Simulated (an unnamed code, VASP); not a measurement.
# Two plane-wave programs on Sc4Si

```
CELL_PARAMETERS angstrom
4.99541 0.00000 0.00000
0.00000 4.99541 0.00000
0.00000 0.00000 4.99541
ATOMIC_POSITIONS crystal
Sc 0.00000 0.00000 0.00000
Sc 0.50000 0.00000 0.00000
Sc 0.00000 0.50000 0.00000
Sc 0.00000 0.00000 0.50000
Si 0.50000 0.50000 0.50000
```

Alike in both runs: task relaxation of cell and atoms; functional PBE; k mesh 8 × 8 × 8; occupations gaussian, width 0.1 eV; no spin polarisation.

|  | VASP | unnamed code |
| --- | --- | --- |
| version | VASP 6.6.1 | unnamed code |
| potentials or method | VASP PAW PBE potentials, release 64 (Sc_sv, Si) | scalar-relativistic, plane waves, PAW |
| plane-wave cutoff (eV) | 600 | 420 |
| valence electrons in the cell | 48 | 48 |

|  | VASP | unnamed code | unnamed code less VASP |
| --- | --- | --- | --- |
| gap on the k mesh at the Fermi level, each at its own relaxed structure (eV) | none | none | - |
| relaxed volume (Å³/atom) | 24.61 | 24.49 | -0.117 |
| relaxed length of the cell vector where the two differ most in proportion (Å) | 4.974 | 4.966 | -0.0079 |

A gap of «none» marks a metal or a gap that the smearing closes.

Cost of the runs:

|  | VASP | unnamed code |
| --- | --- | --- |
| wall time | not given | 32 s |
| run on | 1 core | 1 thread |
| processor | Intel Xeon 6975P-C (Granite Rapids) | Intel Xeon Platinum 8488C (Sapphire Rapids) |
| launch command | `mpirun -np 1 vasp_std > vasp.out` | `dft run input.yaml --threads 1 --pin off --max-ram 2048MiB --backend cpu --events-out ev --progress --plain --runs-dir out` |

Each time is that of a single run on a host shared with other jobs, which can slow it. The unnamed code's time covers its whole relaxation, of 4 steps. The unnamed code was a development build.
